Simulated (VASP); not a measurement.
# CuO (Fm-3m) in VASP: single point with PBE+D3(BJ)

Aim: the single point of CuO with PBE+D3(BJ).

Program: VASP 6.6.1. These are calculated values, not measurements. Logs are shortened: lines on timing, memory, paths and dates and some standing lists are left out, and cuts for length are marked.

**1. The cell of the first run**

The structure is cubic, space group Fm-3m (No. 225). Conventional cell: a = 4.204 Å, b = 4.204 Å, c = 4.204 Å, α = 90.00°, β = 90.00°, γ = 90.00°. Within 2.8 Å of Cu (site symmetry m-3m) lie 6 O at 2.10 Å. O (site symmetry m-3m) has 6 Cu at 2.10 Å within 2.8 Å.

**2. Single point, PBE+D3(BJ)**

Contents of INCAR:

```
SYSTEM = CuO
PREC     = Accurate       ! precision mode
ENCUT    = 520            ! plane-wave cutoff, eV
EDIFF    = 1E-6           ! SCF threshold, eV
ISMEAR   = -1             ! smearing method
SIGMA    = 0.05           ! smearing width, eV
LREAL    = .FALSE.        ! projectors in reciprocal space
LASPH    = .TRUE.         ! aspherical terms in the spheres
NELM     = 60             ! most SCF steps
ALGO     = Normal         ! electronic algorithm
ISIF     = 2              ! what is computed and relaxed
LWAVE    = .FALSE.        ! write WAVECAR
LCHARG   = .FALSE.        ! write CHGCAR
GGA      = PE             ! functional
IVDW     = 12             ! dispersion correction
NBANDS   = 16             ! bands
```

Contents of KPOINTS:

```
Automatic mesh
0
G
  11 11 11
  0 0 0
```

Contents of POSCAR:

```
CuO
1.0
    0.0000047712      2.1020715681      2.1020715296
    2.1020724736      0.0000062041      2.1020700968
    2.1020716316      2.1020692932      0.0000070461
Cu O
1 1
Direct
    0.0000003807      0.0000001034      0.9999982767
    0.4999996193      0.4999998966      0.5000017233
```

Potentials or basis: VASP PAW PBE potentials, release 64 (Cu, O).

Command:

```bash
> cat potpaw_PBE.64/Cu/POTCAR potpaw_PBE.64/O/POTCAR > POTCAR
> mpirun -np 1 vasp_std > vasp.out
```

OUTCAR:

```text
SYSTEM = CuO
   PREC = Accurate
   ENCUT = 520
   EDIFF = 1E-6
   ISMEAR = -1
   LREAL = .FALSE.
   LASPH = .TRUE.
   NELM = 60
   ISIF = 2
   GGA = PE
   IVDW = 12
 IVDW          = 12

 ion  position               nearest neighbor table
   1  0.000  0.000  1.000-   2 2.10   2 2.10   2 2.10   2 2.10   2 2.10   2 2.10
   2  0.500  0.500  0.500-   1 2.10   1 2.10   1 2.10   1 2.10   1 2.10   1 2.10

  LATTYP: Found a face centered cubic cell.
 ALAT       =     4.2041425704

  Lattice vectors:

 A1 = (   0.0000047712,   2.1020715681,   2.1020715296)
 A2 = (   2.1020724736,   0.0000062041,   2.1020700968)
 A3 = (   2.1020716316,   2.1020692932,   0.0000070461)

Analysis of symmetry for initial positions (statically):
=====================================================================
 Subroutine PRICEL returns:
 Original cell was already a primitive cell.

 Routine SETGRP: Setting up the symmetry group for a
 face centered cubic supercell.

 Subroutine GETGRP returns: Found 48 space group operations
 (whereof 48 operations were pure point group operations)
 out of a pool of 48 trial point group operations.

The static configuration has the point symmetry O_h .

Analysis of symmetry for dynamics (positions and initial velocities):
=====================================================================
 Subroutine PRICEL returns:
 Original cell was already a primitive cell.

 Routine SETGRP: Setting up the symmetry group for a
 face centered cubic supercell.

 Subroutine GETGRP returns: Found 48 space group operations
 (whereof 48 operations were pure point group operations)
 out of a pool of 48 trial point group operations.

The dynamic configuration has the point symmetry O_h .

 Subroutine INISYM returns: Found 48 space group operations
 (whereof 48 operations are pure point group operations),
 and found     1 'primitive' translations

----------------------------------------------------------------------------------------

                                     Primitive cell

  volume of cell :      18.5768

  direct lattice vectors                    reciprocal lattice vectors
     0.000004771  2.102071568  2.102071530    -0.237861353  0.237860820  0.237860920
     2.102072474  0.000006204  2.102070097     0.237860718 -0.237861780  0.237861244
     2.102071632  2.102069293  0.000007046     0.237860908  0.237861335 -0.237861879

  length of vectors
     2.972778093  2.972777721  2.972776557     0.411987391  0.411987765  0.411987985

[... 79 lines left out ...]
   NELM   =     60;   NELMIN=  2; NELMDL= -5     # of ELM steps
   EDIFF  = 0.1E-05   stopping-criterion for ELM
   LREAL  =      F    real-space projection
   EDIFFG = 0.1E-04   stopping-criterion for IOM
   NSW    =      0    number of steps for IOM
   IBRION =     -1    ionic relax: 0-MD 1-quasi-New 2-CG
   NFREE  =      0    steps in history (QN), initial steepest desc. (CG)
   ISIF   =      2    stress and relaxation
   ISYM   =      2    0-nonsym 1-usesym 2-fastsym
   POTIM  = 0.5000    time-step for ionic-motion
   TEBEG  =    0.0;   TEEND  =   0.0 temperature during run
   PSTRESS=    0.0 pullay stress
   NELECT =      17.0000    total number of electrons
   NUPDOWN=      -1.0000    fix difference up-down
   EMIN   =  10.00;   EMAX   =-10.00  energy-range for DOS
   EFERMI =   0.00;   METHOD = LEGACY
   ISMEAR =    -1;   SIGMA  =   0.05  broadening in eV -4-tet -1-fermi 0-gaus
   EFERMI_NEDOS =   21; number of points for ismear=-14 and -15
   IALGO  =     38    algorithm
   IMIX   =      4    mixing-type and parameters
     AMIX     =   0.40;   BMIX     =  1.00
     AMIX_MAG =   1.60;   BMIX_MAG =  1.00
  volume/ion in A,a.u.               =       9.29        62.68
  Fermi-wavevector in a.u.,A,eV,Ry     =   1.589404  3.003538 34.371116  2.526206
  Thomas-Fermi vector in A             =   2.688259
   LORBIT       =      0    0 simple, 1 ext, 2 COOP (PROOUT), +10 PAW based schemes
   GGA     = PE    functional components
   LHFCALC =     F    Hartree Fock is set to
   AEXX    =    0.0000 exact exchange contribution
   IVDW    =    12    specifies the selected vdW correction
   LEPSILON=     F    determine dielectric tensor
   LRPA    =     F    only Hartree local field effects (RPA)
 non-spin polarized calculation
  energy-cutoff  :      520.00
  volume of cell :       18.58
 maximum number of plane-waves:       531
 NGX is ok and might be reduce to    24

 number of electron      16.9999995 magnetization

 Free energy of the ion-electron system (eV)
  ---------------------------------------------------
  ext. energy  EPLUGINS =         0.00000000
  ---------------------------------------------------
  free energy    TOTEN  =        -9.52873855 eV

  energy without entropy =       -9.51603816  energy(sigma->0) =       -9.52238836

 E-fermi :   6.4689     XC(G=0): -12.5445

 val. band max:        6.4249473149   @ k =   0.2727   0.0000  -0.0000
 cond. band min:       6.5267316463   @ k =  -0.2727   0.3636   0.0909
 fundamental gap:      0.1017843314
 Fermi energy:         6.4688540230

 k-point     1 :       0.0000    0.0000    0.0000
  band No.  band energies     occupation
      1     -13.2491      2.00000
      2       3.9694      2.00000
      3       3.9694      2.00000
      4       3.9694      2.00000
      5       4.0587      2.00000
      6       4.0587      2.00000
[... 433 lines left out ...]
      3       1.8603      2.00000
      4       2.1806      2.00000
      5       4.2483      2.00000
      6       4.5313      2.00000
[... 8 lines left out ...]
     15      29.3220      0.00000
     16      30.5126      0.00000

 [... further k-points ...]

------------------------ aborting loop because EDIFF is reached ----------------------------------------

 Edisp (eV)   -0.61638

 E8    (eV) :    -0.2357

  FORCE on cell =-STRESS in cart. coord.  units (eV):
  Direction    XX          YY          ZZ          XY          YZ          ZX
  --------------------------------------------------------------------------------------
  -------------------------------------------------------------------------------------
  Total       0.03651     0.03651     0.03651     0.00000     0.00000     0.00000
  in kB       3.14910     3.14909     3.14909     0.00001     0.00001     0.00001
  external pressure =        3.15 kB  Pullay stress =        0.00 kB

 VOLUME and BASIS-vectors are now :
 -----------------------------------------------------------------------------
  energy-cutoff  :      520.00
  volume of cell :       18.58
      direct lattice vectors                 reciprocal lattice vectors
     0.000004771  2.102071568  2.102071530    -0.237861353  0.237860820  0.237860920
     2.102072474  0.000006204  2.102070097     0.237860718 -0.237861780  0.237861244
     2.102071632  2.102069293  0.000007046     0.237860908  0.237861335 -0.237861879

 POSITION                                       TOTAL-FORCE (eV/Angst)
 -----------------------------------------------------------------------------------
      2.10207      2.10207      0.00001         0.000000      0.000000      0.000000
      2.10208      2.10208      2.10207        -0.000000     -0.000000     -0.000000
 -----------------------------------------------------------------------------------
    total drift:                               -0.003313     -0.002746      0.000990

  FREE ENERGIE OF THE ION-ELECTRON SYSTEM (eV)
  ---------------------------------------------------
  free  energy   TOTEN  =       -10.1451178043 eV

  energy  without entropy=      -10.1324174134  energy(sigma->0) =      -10.13876761
```

stdout:

```text
POSCAR found type information on POSCAR CuO
 POSCAR found :  2 types and       2 ions
 scaLAPACK will be used
 LDA part: xc-table for (Slater+PW92), standard interpolation
 POSCAR, INCAR and KPOINTS ok, starting setup
 FFT: planning ... GRIDC
 FFT: planning ... GRID_SOFT
 FFT: planning ... GRID
 WAVECAR not read
 entering main loop
```

It took 12 s on 1 thread of Intel Xeon Platinum 8375C at 2.90GHz (Ice Lake), shared host; peak memory 0.15 GiB.

Results:

```
Free energy                : -10.1451 eV
Pressure                   : 0.3 GPa
Band gap on the k mesh     : zero (an odd number of electrons rules out a gap without spin polarisation)
Dispersion energy per atom : -0.308 eV
```

Levels at points of the mesh, in eV from the Fermi level:
```csv
k point,band 5,band 6,band 7,band 8,band 9,band 10,band 11,band 12,band 13,band 14
"(0.00, 0.00, 0.00)",-2.41,-2.41,-2.41,-2.23,-2.23,1.56,18.27,18.85,18.85,18.85
```

Caveat: an odd number of electrons without spin polarisation forces a metal; a magnetic or distorted state may lie lower; semilocal functionals often make such compounds metallic where correlation or magnetic order opens a gap, which also shifts bond lengths.

The gap in the log of VASP goes by the Fermi energy; the results here count the filled bands.